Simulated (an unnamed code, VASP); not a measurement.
# YSi: VASP beside the unnamed code

```
Y Si
1.0
     3.54036    0.00000    0.00000
     0.00000    3.54036    0.00000
     0.00000    0.00000    3.54036
Y Si
1 1
Direct
  0.00000 0.00000 0.00000
  0.50000 0.50000 0.50000
```

Alike in both runs: task single point; functional revPBE; k mesh 10 × 10 × 10; occupations gaussian, width 0.05 eV; no spin polarisation.

|  | VASP | unnamed code |
| --- | --- | --- |
| version | VASP 6.6.1 | unnamed code |
| potentials or method | VASP PAW PBE potentials, release 64 (Y_sv, Si) | scalar-relativistic, plane waves, PAW |
| plane-wave cutoff (eV) | 500 | 420 |
| valence electrons in the cell | 15 | 15 |

|  | VASP | unnamed code | unnamed code less VASP |
| --- | --- | --- | --- |
| pressure (GPa) | 1.2 | 1.3 | +0.13 |

VASP's potentials were made for PBE, not for revPBE.

Time and hardware:

- unnamed code: 0.91 s of wall time on 2 threads of an Arm Neoverse V2, started by `dft run input.yaml --threads 2 --pin off --max-ram 2662MiB --backend cpu --events-out ev --progress --plain --runs-dir out`.

Each run was timed once on a shared host, so it is rough. A run may also have computed things that aren't shown. The unnamed code was a development build.
